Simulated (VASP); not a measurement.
NiSO, 3 atoms in the cell. The cell holds a slab with vacuum, 3 atoms: a = 3.414 Å, b = 3.414 Å, c = 29.097 Å, α = 90.00°, β = 90.00°, γ = 120.00°. 

| Property | Result |
| --- | --- |
| Program | VASP 6.6.1 |
| Task | single point |
| Functional | r2SCAN |
| Potentials or basis | VASP PAW PBE potentials, release 64 (Ni, O, S) |
| Cutoff | 520 eV |
| k mesh | 12 × 12 × 1 |
| Occupations | gaussian, width 0.01 eV |
| Spin | no spin polarisation |
| Dipole correction | yes |
| Further INCAR settings | ALGO = Normal; EDIFF = 1e-06; NBANDS = 18 |

Potentials or basis: VASP PAW PBE potentials, release 64 (Ni, O, S).

Command:

```console
$ cat potpaw_PBE.64/Ni/POTCAR potpaw_PBE.64/O/POTCAR potpaw_PBE.64/S/POTCAR > POTCAR
$ cp INCAR.step1 INCAR
$ mpirun -np 1 vasp_std > vasp.out
$ cp INCAR.step2 INCAR
$ mpirun -np 1 vasp_std > vasp.out
```

Hardware: 1 thread of Intel(R) Xeon(R) Platinum 8488C (Sapphire Rapids) (shared host).

Question: How long does it take, and how much memory?

Answer: Run time: 9.8 min on 1 thread of Intel(R) Xeon(R) Platinum 8488C (Sapphire Rapids) (shared host), peak memory 0.5 GiB. Counts: k points 19.
